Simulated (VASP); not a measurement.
Crystal: WSe2.

```
W Se
1.0
     3.27802    0.00000    0.00000
    -1.63901    2.83885    0.00000
     0.00000    0.00000    7.05691
W Se
1 2
Cartesian
  0.0000 0.0000 0.0000
  0.0000 1.8926 1.6863
  0.0000 1.8926 5.3706
```

- Program: VASP 6.6.1
- Task: relaxation of cell and atoms
- Functional: r2SCAN
- Dispersion: rVV10
- Potentials or basis: VASP PAW PBE potentials, release 64 (W_sv, Se)
- Cutoff: 600 eV
- k mesh: 12 × 12 × 4
- Occupations: fermi-dirac, width 0.02 eV
- Spin: no spin polarisation

At the start: pressure 0.7 GPa; volume 21.89 Å³/atom.

Q: Where does the relaxation end?

A: Over 27 steps the energy falls by 3.9 meV/atom and the volume is 22.65 Å³/atom (+3.5 %); space group P-6m2 (No. 187, to 0.1 Å) before and after.

Step by step:
| step | energy change (eV) | largest force (eV/Å) | pressure (GPa) | volume (Å³) |
| --- | --- | --- | --- | --- |
| 1 | 0.0000 | 0.2097 | 0.67 | 65.67 |
| 2 | -0.0067 | 0.0915 | -0.10 | 66.54 |
| 3 | -0.0067 | 0.0998 | -0.05 | 66.48 |
| 4 | -0.0078 | 0.0201 | 0.34 | 66.50 |
| 5 | -0.0081 | 0.0307 | 0.60 | 66.52 |
| 6 | -0.0085 | 0.0236 | 0.54 | 66.60 |
| 7 | -0.0097 | 0.0029 | 0.34 | 66.86 |
| 8 | -0.0110 | 0.0386 | -0.04 | 67.37 |
| 9 | -0.0106 | 0.1217 | -0.73 | 68.41 |
| 10 | -0.0113 | 0.0688 | -0.30 | 67.78 |
| 11 | -0.0117 | 0.0241 | -0.08 | 67.87 |
| 12 | -0.0117 | 0.0076 | 0.01 | 67.91 |
| 13 | -0.0117 | 0.0045 | 0.03 | 67.91 |
| 14 | -0.0117 | 0.0006 | 0.07 | 67.92 |
| 15 | -0.0117 | 0.0077 | 0.08 | 67.94 |
| 16 | -0.0117 | 0.0002 | 0.05 | 67.92 |
| 17 | -0.0117 | 0.0040 | 0.01 | 67.95 |
| 18 | -0.0117 | 0.0080 | -0.04 | 67.98 |
| 19 | -0.0117 | 0.0073 | -0.06 | 67.97 |
| 20 | -0.0117 | 0.0059 | -0.04 | 67.96 |
| 21 | -0.0117 | 0.0048 | -0.03 | 67.96 |
| 22 | -0.0117 | 0.0045 | -0.02 | 67.96 |
| 23 | -0.0117 | 0.0046 | -0.01 | 67.96 |
| 24 | -0.0117 | 0.0005 | 0.00 | 67.95 |
| 25 | -0.0117 | 0.0146 | 0.04 | 67.95 |
| 26 | -0.0117 | 0.0042 | 0.03 | 67.95 |
| 27 | -0.0117 | 0.0031 | 0.01 | 67.95 |

Final structure:
```
CELL_PARAMETERS angstrom
3.30293 0.00000 0.00000
-1.65147 2.86043 0.00000
0.00000 0.00000 7.19232
ATOMIC_POSITIONS crystal
W 0.00000 0.00000 0.00000
Se 0.33333 0.66667 0.23194
Se 0.33333 0.66667 0.76806
```

Caveat: the PAW data sets were made with another functional, which shifts forces and pressure a little.

Run time: the VASP run behind this (3 atoms in its input) took 44 min on one MPI rank of Intel Xeon 6975P-C (Granite Rapids). The command was `mpirun -np 1 vasp_std > vasp.out`. The host was shared with other jobs, which can slow a run.
